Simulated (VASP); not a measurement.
Here is a VASP 6.6.1 calculation.

INCAR

```
SYSTEM = HC2
ALGO = Normal
EDIFF = 1E-7
EDIFFG = -0.08
ENCUT = 520
GGA = CA
GGA_COMPAT = .False.
IBRION = 2
ISIF = 2
ISMEAR = -1
LASPH = .True.
LCHARG = .False.
LREAL = .False.
LWAVE = .False.
NELM = 120
NELMDL = -8
NELMIN = 4
NSW = 45
PREC = Accurate
SIGMA = 0.02
```

KPOINTS

```
k-points
0
Gamma
  2 2 1
  0 0 0
```

POSCAR

```
HC2
1.0
    5.0487420000      0.0000000000      0.0000000000
    0.0000000000      5.0487420000      0.0000000000
    0.0000000000      0.0000000000     16.8355610000
H C
10 20
Selective dynamics
Direct
    0.4277868000      0.0000000000      0.0593981000  F F F
    0.0722132000      0.0000000000      0.0593981000  F F F
    0.9277868000      0.0000000000      0.0593981000  F F F
    0.5722132000      0.0000000000      0.0593981000  F F F
    0.4277868000      0.5000000000      0.0593981000  F F F
    0.0722132000      0.5000000000      0.0593981000  F F F
    0.9277868000      0.5000000000      0.0593981000  F F F
    0.5722132000      0.5000000000      0.0593981000  F F F
    0.2500000000      0.4791182000      0.3466211000  T T T
    0.7500000000      0.4791182000      0.3466211000  T T T
    0.2500000000      0.0000000000      0.0970980000  F F F
    0.7500000000      0.0000000000      0.0970980000  F F F
    0.2500000000      0.5000000000      0.0970980000  F F F
    0.7500000000      0.5000000000      0.0970980000  F F F
    0.2500000000      0.2500000000      0.1501108000  F F F
    0.7500000000      0.2500000000      0.1501108000  F F F
    0.2500000000      0.7500000000      0.1501108000  F F F
    0.7500000000      0.7500000000      0.1501108000  F F F
    0.0000000000      0.2500000000      0.2031236000  T T T
    0.5000000000      0.2500000000      0.2031236000  T T T
    0.0000000000      0.7500000000      0.2031236000  T T T
    0.5000000000      0.7500000000      0.2031236000  T T T
    0.0000000000      0.0000000000      0.2561364000  T T T
    0.5000000000      0.0000000000      0.2561364000  T T T
    0.0000000000      0.5000000000      0.2561364000  T T T
    0.5000000000      0.5000000000      0.2561364000  T T T
    0.2500000000      0.0969069000      0.3067733000  T T T
    0.7500000000      0.0969069000      0.3067733000  T T T
    0.2500000000      0.4030931000      0.2853900000  T T T
    0.7500000000      0.4030931000      0.2853900000  T T T
```

Potentials or basis: VASP PAW LDA potentials, release 64 (H, C).

Run with:

```bash
$ cat potpaw_LDA.64/H/POTCAR potpaw_LDA.64/C/POTCAR > POTCAR
$ mpirun -np 1 vasp_std > vasp.out
```

(1) Estimate the energy gained by relaxing.

(2) Estimate the band gap on the k mesh.

Results:

(1) 182.8 meV/atom.

(2) zero (bands 45 and 46 overlap by 0.02 eV).

Caveat: the k points lie up to 0.62 Å⁻¹ apart; there is no dipole correction, which matters where the two faces differ.

Time and hardware: the LDA relaxation behind this (30 atoms in its input) took 72 min on one MPI rank of Intel Xeon 6975P-C (Granite Rapids). The host was shared, so the time is rough.
